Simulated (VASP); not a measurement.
Input of a VASP 6.6.1 run:

File INCAR:

```
PREC = Accurate
ENCUT = 520
EDIFF = 1E-7
ISMEAR = 0
SIGMA = 0.05
LREAL = False
LASPH = True
NELM = 60
ALGO = Normal
ISIF = 2
LWAVE = False
LCHARG = False
LDIPOL = True
IDIPOL = 3
DIPOL = 0.5 0.5 0.500
GGA = PS
NBANDS = 27
```

Contents of KPOINTS:

```
regular mesh
0
Gamma
  9 9 1
```

Contents of POSCAR:

```
MoS4
1.0
    3.1431288696      0.0000000000      0.0000000000
   -1.5715644348      2.7220294484      0.0000000000
    0.0000000000      0.0000000000     24.4517998387
S Mo
4 1
Direct
    0.6666666667      0.3333333333      0.3232663223
    0.3333333333      0.6666666667      0.4407057782
    0.3333333333      0.6666666667      0.5680830032
    0.0000000000      0.0000000000      0.6627494575
    0.6666666667      0.3333333333      0.5052065406
```

Potentials or basis: VASP PAW PBE potentials, release 64 (S, Mo_sv).

The run is started by

```sh
$ cat potpaw_PBE.64/S/POTCAR potpaw_PBE.64/Mo_sv/POTCAR > POTCAR
$ mpirun -np 1 vasp_std > vasp.out
```

(1) Predict the band gap on the k mesh.

(2) Predict the largest force.

Answers

(1) zero (bands 19 and 20 overlap by 1.85 eV).

(2) 0.020 eV/Å.

Caveat: the PAW data sets were made with another functional, which shifts forces and pressure a little.

Timing: the PBEsol single point behind this (5 atoms in its input) took 2.2 min of wall time on one MPI rank of AMD EPYC 9R45 (Zen 5). The host was shared, so the time is rough.
